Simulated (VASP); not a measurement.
Wanted: the native input for a VASP 6.6.1 run.

| Quantity | Value |
| --- | --- |
| Task | single point |
| Functional | PBEsol |
| Potentials or basis | VASP PAW PBE potentials, release 64 (Zr_sv) |
| Cutoff | 500 eV |
| k mesh | 15 × 15 × 8 |
| Occupations | gaussian, width 0.1 eV |
| Spin | no spin polarisation |
| Dipole correction | no |
| Further INCAR settings | ALGO = Normal; EDIFF = 1e-06; NBANDS = 19 |

The structure of Zr lies in POSCAR:

```
Zr
1.0
    3.1839134995      0.0000000000      0.0000000000
   -1.5919567497      2.7573499740      0.0000000000
    0.0000000000      0.0000000000      5.1178120164
Zr
2
Direct
    0.3333333333      0.6666666667      0.2500000000
    0.6666666667      0.3333333333      0.7500000000
```

One way to write it, as run:

INCAR

```
PREC = Accurate
ENCUT = 500
EDIFF = 1E-6
ISMEAR = 0
SIGMA = 0.1
LREAL = False
LASPH = True
NELM = 120
ALGO = Normal
ISIF = 2
LWAVE = False
LCHARG = True
GGA = PS
LELF = True
LVHAR = True
NBANDS = 19
GGA_COMPAT = False
```

KPOINTS

```
Automatic mesh
0
Gamma
  15 15 8
```

Potentials or basis: VASP PAW PBE potentials, release 64 (Zr_sv).

The run is started by

```console
$ cat potpaw_PBE.64/Zr_sv/POTCAR > POTCAR
$ mpirun -np 1 vasp_std > vasp.out
```

It gave:

```
Pressure               : 0.0 GPa
Band gap on the k mesh : zero (bands 12 and 13 overlap by 1.31 eV)
```

Caveat: the PAW data sets were made with another functional, which shifts forces and pressure a little.

Run time: 2.2 min on 1 thread of Intel(R) Xeon(R) Processor (Emerald Rapids) (shared host), peak memory 0.22 GiB.
